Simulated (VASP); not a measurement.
# Fe (P4/nmm) in VASP: single point with PBE

Aim: the single point of Fe with PBE.

Program: VASP 6.6.1. These are calculated values, not measurements. Logs are shortened: lines on timing, memory, paths and dates and some standing lists are left out, and cuts for length are marked.

## 1. The cell of the first run

Symmetry: P4/nmm, No. 129, tetragonal system. The conventional cell has a = 2.875 Å, b = 2.875 Å, c = 2.875 Å, α = 90.00°, β = 90.00°, γ = 90.00°. Fe (site symmetry 4mm) has 14 Fe at 2.46 to 2.87 Å within 3.2 Å.

## 2. Single point, PBE, non-collinear spin, typed start

Contents of INCAR:

```
ALGO = Normal
EDIFF = 1E-6
ENCUT = 600
GGA = PE
GGA_COMPAT = False
ISIF = 2
ISMEAR = -1
LASPH = True
LCHARG = True
LMAXMIX = 4
LNONCOLLINEAR = True
LORBIT = 11
LREAL = False
LVHAR = True
LWAVE = False
MAGMOM = 0 0 2 0.894 0 1.789
NBANDS = 28
NELM = 200
PREC = Accurate
SIGMA = 0.27211386245988
```

Contents of KPOINTS:

```
k-points
0
Gamma
  2 2 2
```

Contents of POSCAR:

```
Fe
1.0
    2.8745980000      0.0000000000      0.0000000000
    0.0000000000      2.8745980000      0.0000000000
    0.0000000000      0.0000000000      2.8745980000
Fe
2
Direct
    0.0000000000      0.0000000000      0.0000000000
    0.5200000000      0.5000000000      0.5000000000
```

Potentials or basis: VASP PAW PBE potentials, release 64 (Fe).

Launch:

```bash
$ cat potpaw_PBE.64/Fe/POTCAR > POTCAR
$ mpirun -np 1 vasp_ncl > vasp.out
```

OUTCAR:

```text
EDIFF = 1E-6
   ENCUT = 600
   GGA = PE
   ISIF = 2
   ISMEAR = -1
   LASPH = True
   LNONCOLLINEAR = True
   LORBIT = 11
   LREAL = False
   NELM = 200
   PREC = Accurate

 ion  position               nearest neighbor table
   1  0.000  0.000  0.000-   2 2.46   2 2.46   2 2.46   2 2.46   2 2.52   2 2.52   2 2.52   2 2.52

   2  0.520  0.500  0.500-   1 2.46   1 2.46   1 2.46   1 2.46   1 2.52   1 2.52   1 2.52   1 2.52

  LATTYP: Found a simple cubic cell.
 ALAT       =     2.8745980000

  Lattice vectors:

 A1 = (   2.8745980000,   0.0000000000,   0.0000000000)
 A2 = (   0.0000000000,   2.8745980000,   0.0000000000)
 A3 = (   0.0000000000,   0.0000000000,   2.8745980000)

Analysis of symmetry for initial positions (statically):
=====================================================================
 Subroutine PRICEL returns:
 Original cell was already a primitive cell.

 Routine SETGRP: Setting up the symmetry group for a
 simple cubic supercell.

 Subroutine GETGRP returns: Found 16 space group operations
 (whereof  8 operations were pure point group operations)
 out of a pool of 48 trial point group operations.

The static configuration has the point symmetry C_4v.
 The point group associated with its full space group is D_4h.

Analysis of symmetry for dynamics (positions and initial velocities):
=====================================================================
 Subroutine PRICEL returns:
 Original cell was already a primitive cell.

 Routine SETGRP: Setting up the symmetry group for a
 simple cubic supercell.

 Subroutine GETGRP returns: Found 16 space group operations
 (whereof  8 operations were pure point group operations)
 out of a pool of 48 trial point group operations.

The dynamic configuration has the point symmetry C_4v.
 The point group associated with its full space group is D_4h.

Analysis of structural, dynamic, and magnetic symmetry:
=====================================================================
 Subroutine PRICEL returns:
 Original cell was already a primitive cell.

 Routine SETGRP: Setting up the symmetry group for a
 simple cubic supercell.

 Subroutine GETGRP returns: Found  1 space group operations
 (whereof  1 operations were pure point group operations)
 out of a pool of 48 trial point group operations.

The overall configuration has the point symmetry C_1 .

 Subroutine INISYM returns: Found  1 space group operations
 (whereof  1 operations are pure point group operations),
 and found     1 'primitive' translations

----------------------------------------------------------------------------------------

                                     Primitive cell

  volume of cell :      23.7537

  direct lattice vectors                    reciprocal lattice vectors
     2.874598000  0.000000000  0.000000000     0.347874729  0.000000000  0.000000000
     0.000000000  2.874598000  0.000000000     0.000000000  0.347874729  0.000000000
     0.000000000  0.000000000  2.874598000     0.000000000  0.000000000  0.347874729

  length of vectors
     2.874598000  2.874598000  2.874598000     0.347874729  0.347874729  0.347874729

  position of ions in fractional coordinates (direct lattice)
     0.000000000  0.000000000  0.000000000
     0.520000000  0.500000000  0.500000000

  ion indices of the primitive-cell ions
   primitive index   ion index
                 1           1
                 2           2

----------------------------------------------------------------------------------------

 KPOINTS: k-points

Automatic generation of k-mesh.
 Grid dimensions read from file:
 generate k-points for:    2    2    2

 Generating k-lattice:

  Cartesian coordinates                     Fractional coordinates (reciprocal lattice)
     0.173937364  0.000000000  0.000000000     0.500000000  0.000000000  0.000000000
     0.000000000  0.173937364  0.000000000     0.000000000  0.500000000  0.000000000
     0.000000000  0.000000000  0.173937364     0.000000000  0.000000000  0.500000000

  Length of vectors
     0.173937364  0.173937364  0.173937364

  Shift w.r.t. Gamma in fractional coordinates (k-lattice)
     0.000000000  0.000000000  0.000000000

 Subroutine IBZKPT returns following result:
 ===========================================

 Found      8 irreducible k-points:

 Following reciprocal coordinates:
            Coordinates               Weight
  0.000000  0.000000  0.000000      1.000000
  0.500000  0.000000  0.000000      1.000000
  0.000000  0.500000  0.000000      1.000000
  0.000000  0.000000  0.500000      1.000000
  0.500000  0.500000  0.000000      1.000000
  0.000000  0.500000  0.500000      1.000000
  0.500000  0.000000  0.500000      1.000000
  0.500000  0.500000  0.500000      1.000000
   k-points           NKPTS =      8   k-points in BZ     NKDIM =      8   number of bands    NBANDS=     28
   number of dos      NEDOS =    301   number of ions     NIONS =      2
   total plane-waves  NPLWV =  13824
   dimension x,y,z NGX =    24 NGY =   24 NGZ =   24
   dimension x,y,z NGXF=    48 NGYF=   48 NGZF=   48
   ions per type =               2
   NGX,Y,Z   is equivalent  to a cutoff of  13.88, 13.88, 13.88 a.u.
   NGXF,Y,Z  is equivalent  to a cutoff of  27.76, 27.76, 27.76 a.u.
 SYSTEM =  unknown system
   PREC   = accura    normal or accurate (medium, high low for compatibility)
   ISTART =      0    job   : 0-new  1-cont  2-samecut
   ICHARG =      2    charge: 1-file 2-atom 10-const
   ISPIN  =      1    spin polarized calculation?
   LNONCOLLINEAR =      T non collinear calculations
   LSORBIT =      F    spin-orbit coupling
   LASPH  =      T    aspherical Exc in radial PAW
   ENCUT  =  600.0 eV  44.10 Ry    6.64 a.u.   5.74  5.74  5.74*2*pi/ulx,y,z
   NELM   =    200;   NELMIN=  2; NELMDL= -5     # of ELM steps
   EDIFF  = 0.1E-05   stopping-criterion for ELM
   LREAL  =      F    real-space projection
   EDIFFG = 0.1E-04   stopping-criterion for IOM
   NSW    =      0    number of steps for IOM
   IBRION =     -1    ionic relax: 0-MD 1-quasi-New 2-CG
   NFREE  =      0    steps in history (QN), initial steepest desc. (CG)
   ISIF   =      2    stress and relaxation
   ISYM   =      2    0-nonsym 1-usesym 2-fastsym
   POTIM  = 0.5000    time-step for ionic-motion
   TEBEG  =    0.0;   TEEND  =   0.0 temperature during run
   PSTRESS=    0.0 pullay stress
   NELECT =      16.0000    total number of electrons
   NUPDOWN=      -1.0000    fix difference up-down
   EMIN   =  10.00;   EMAX   =-10.00  energy-range for DOS
   EFERMI =   0.00;   METHOD = LEGACY
   ISMEAR =    -1;   SIGMA  =   0.27  broadening in eV -4-tet -1-fermi 0-gaus
   EFERMI_NEDOS =   21; number of points for ismear=-14 and -15
   IALGO  =     38    algorithm
   IMIX   =      4    mixing-type and parameters
     AMIX     =   0.40;   BMIX     =  1.00
     AMIX_MAG =   1.60;   BMIX_MAG =  1.00
  volume/ion in A,a.u.               =      11.88        80.15
  Fermi-wavevector in a.u.,A,eV,Ry     =   1.435063  2.711876 28.019926  2.059406
  Thomas-Fermi vector in A             =   2.554403
   LORBIT       =     11    0 simple, 1 ext, 2 COOP (PROOUT), +10 PAW based schemes
   GGA     = PE    functional components
   LHFCALC =     F    Hartree Fock is set to
   AEXX    =    0.0000 exact exchange contribution
   IVDW    =     0    specifies the selected vdW correction
   LEPSILON=     F    determine dielectric tensor
   LRPA    =     F    only Hartree local field effects (RPA)
  energy-cutoff  :      600.00
  volume of cell :       23.75
 maximum number of plane-waves:      1680
 NGX is ok and might be reduce to    24

 number of electron      15.9999987 magnetization       1.0339539     -0.0025233      4.4077371

 number of electron      15.9999987 magnetization       1.0306681      0.0011963      4.3630835

 Free energy of the ion-electron system (eV)
  ---------------------------------------------------
  ext. energy  EPLUGINS =         0.00000000
  ---------------------------------------------------
  free energy    TOTEN  =       -14.98625692 eV

  energy without entropy =      -14.00041521  energy(sigma->0) =      -14.49333607

 E-fermi :   5.8202     XC(G=0): -12.8520

 val. band max:        5.7269913535   @ k =   0.5000   0.0000   0.0000
 cond. band min:       5.9364180999   @ k =   0.0000   0.0000   0.0000
 fundamental gap:      0.2094267464
 Fermi energy:         5.8202124315

 k-point     1 :       0.0000    0.0000    0.0000
  band No.  band energies     occupation
      1      -3.0004      1.00000
      2      -2.4057      1.00000
      3       0.8515      1.00000
      4       0.8639      1.00000
      5       2.6287      0.99999
      6       2.6378      0.99999
[... 20 lines left out ...]
     27      15.4852      0.00000
     28      15.5213      0.00000

 k-point     2 :       0.5000    0.0000    0.0000
  band No.  band energies     occupation
      1       0.7421      1.00000
      2       0.8088      1.00000
      3       1.6531      1.00000
      4       1.7427      1.00000
      5       2.4378      1.00000
      6       2.7632      0.99999
[... 20 lines left out ...]
     27      21.9311      0.00000
     28      21.9311      0.00000

 k-point     3 :       0.0000    0.5000    0.0000
  band No.  band energies     occupation
      1       0.7768      1.00000
      2       0.7768      1.00000
      3       1.6995      1.00000
      4       1.6995      1.00000
      5       2.5764      0.99999
      6       2.5764      0.99999
[... 20 lines left out ...]
     27      21.8082      0.00000
     28      21.8082      0.00000

 k-point     4 :       0.0000    0.0000    0.5000
  band No.  band energies     occupation
      1       0.7768      1.00000
      2       0.7768      1.00000
      3       1.6995      1.00000
      4       1.6995      1.00000
      5       2.5764      0.99999
      6       2.5764      0.99999
[... 20 lines left out ...]
     27      21.8082      0.00000
     28      21.8082      0.00000

 k-point     5 :       0.5000    0.5000    0.0000
  band No.  band energies     occupation
      1       0.7219      1.00000
      2       0.7219      1.00000
      3       2.0738      1.00000
      4       2.0738      1.00000
      5       2.3002      1.00000
      6       2.3002      1.00000
[... 20 lines left out ...]
     27      13.8393      0.00000
     28      13.8393      0.00000

 k-point     6 :       0.0000    0.5000    0.5000
  band No.  band energies     occupation
      1       0.7321      1.00000
      2       0.7321      1.00000
      3       2.0762      1.00000
      4       2.0762      1.00000
      5       2.3075      1.00000
      6       2.3075      1.00000
[... 20 lines left out ...]
     27      13.8448      0.00000
     28      13.8448      0.00000

 k-point     7 :       0.5000    0.0000    0.5000
  band No.  band energies     occupation
      1       0.7219      1.00000
      2       0.7219      1.00000
      3       2.0739      1.00000
      4       2.0739      1.00000
      5       2.3002      1.00000
      6       2.3002      1.00000
[... 20 lines left out ...]
     27      13.8394      0.00000
     28      13.8394      0.00000

 k-point     8 :       0.5000    0.5000    0.5000
  band No.  band energies     occupation
      1       2.3222      1.00000
      2       2.3222      1.00000
      3       2.3536      1.00000
      4       2.3536      1.00000
      5       2.3725      1.00000
      6       2.3725      1.00000
[... 20 lines left out ...]
     27      14.5490      0.00000
     28      14.5490      0.00000

------------------------ aborting loop because EDIFF is reached ----------------------------------------

  FORCE on cell =-STRESS in cart. coord.  units (eV):
  Direction    XX          YY          ZZ          XY          YZ          ZX
  --------------------------------------------------------------------------------------
  -------------------------------------------------------------------------------------
  Total        1.3022738      1.4111562      1.4108843      0.0000000      0.0000000     -0.0000002
  in kB       87.8378144     95.1818908     95.1635494      0.0000033      0.0000007     -0.0000134
  external PRESSURE =      92.7277515 kB  Pullay stress =       0.0000000 kB

 VOLUME and BASIS-vectors are now :
 -----------------------------------------------------------------------------
  energy-cutoff  :      600.00
  volume of cell :       23.75
      direct lattice vectors                 reciprocal lattice vectors
     2.874598000  0.000000000  0.000000000     0.347874729  0.000000000  0.000000000
     0.000000000  2.874598000  0.000000000     0.000000000  0.347874729  0.000000000
     0.000000000  0.000000000  2.874598000     0.000000000  0.000000000  0.347874729

 POSITION                                       TOTAL-FORCE (eV/Angst)
 -----------------------------------------------------------------------------------
      0.00000      0.00000      0.00000         0.165606     -0.000000      0.000000
      1.49479      1.43730      1.43730        -0.165606      0.000000     -0.000000
 -----------------------------------------------------------------------------------
    total drift:                               -0.000071     -0.000000      0.000000

  FREE ENERGIE OF THE ION-ELECTRON SYSTEM (eV)
  ---------------------------------------------------
  free  energy   TOTEN  =       -14.9862569239 eV

  energy  without entropy=      -14.0004152105  energy(sigma->0) =      -14.49333607

 total charge

# of ion       s       p       d       tot
------------------------------------------
    1        0.470   0.506   6.222   7.198
    2        0.470   0.506   6.222   7.198
--------------------------------------------------
tot          0.940   1.012  12.445  14.397

 magnetization (x)

# of ion       s       p       d       tot
------------------------------------------
    1       -0.013   0.015  -0.460  -0.457
    2        0.017   0.036   1.397   1.450
--------------------------------------------------
tot          0.005   0.051   0.937   0.993

 magnetization (y)

# of ion       s       p       d       tot
------------------------------------------
    1        0.000   0.000   0.003   0.003
    2       -0.000   0.000  -0.002  -0.002
--------------------------------------------------
tot          0.000   0.000   0.001   0.001

 magnetization (z)

# of ion       s       p       d       tot
------------------------------------------
    1        0.013   0.110   2.203   2.326
    2        0.006   0.105   1.765   1.876
--------------------------------------------------
tot          0.019   0.215   3.968   4.202
```

It took 81 s on 1 thread of Intel Xeon 8481C, shared host; peak memory 0.2 GiB.

What came out:

```yaml
Free_energy: -14.9863 eV
Pressure: 9.3 GPa
Largest_force: 0.166 eV/Å
Band_gap_on_the_k_mesh: zero (bands 16 and 17 overlap by 0.46 eV)
Net_moment: 4.48 μB per cell
Valence_electrons_inside_the_program's_atomic_spheres: Fe 7.20
```

Forces in eV/Å, atoms in the order of the input:
```
Fe   0.166  0.000  0.000
Fe  -0.166  0.000  0.000
```

Moments on the atoms (μB; x, y, z):
```
Fe  -0.46  0.00  2.33
Fe   1.45  0.00  1.88
```

Caveat: the k points lie up to 1.09 Å⁻¹ apart, too coarse for converged energies, forces and pressures; so wide a smearing shifts energies and pressures.

The gap in the log of VASP goes by the Fermi energy; the results here count the filled bands.